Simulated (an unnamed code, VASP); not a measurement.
# Co: VASP beside the unnamed code

```xyz
1
Lattice="-1.4023 1.4023 1.4023 1.4023 -1.4023 1.4023 1.4023 1.4023 -1.4023" Properties=species:S:1:pos:R:3 pbc="T T T"
Co    0.0000    0.0000    0.0000
```

Alike in both runs: task relaxation of cell and atoms; functional PBE; k mesh 28 × 28 × 28; occupations gaussian, width 0.1 eV; collinear spin.

|  | VASP | unnamed code |
| --- | --- | --- |
| version | VASP 6.6.1 | unnamed code |
| potentials or method | VASP PAW PBE potentials, release 64 (Co) | scalar-relativistic, plane waves, PAW |
| plane-wave cutoff (eV) | 600 | 420 |
| valence electrons in the cell | 9 | 17 |

The unnamed code gave:

- gap on the k mesh at the Fermi level, each at its own relaxed structure (eV): none
- net moment per atom (μB): 1.76
- size of the moment on the site where the two differ most (μB): 1.83
- relaxed volume (Å³/atom): 11.10
- relaxed length of the cell vector where the two differ most in proportion (Å): 2.434

Problem. What did VASP give for the same quantities?

Solution. gap on the k mesh at the Fermi level, each at its own relaxed structure (eV): none; net moment per atom (μB): 1.75; size of the moment on the site where the two differ most (μB): 1.77; relaxed volume (Å³/atom): 11.06; relaxed length of the cell vector where the two differ most in proportion (Å): 2.431.

Site moments also hang on the region over which each program counts them. A gap of «none» marks a metal or a gap that the smearing closes. VASP's potentials hold 9 valence electrons a cell and the unnamed code's 17, so a difference there can come from the potentials and not from the codes.
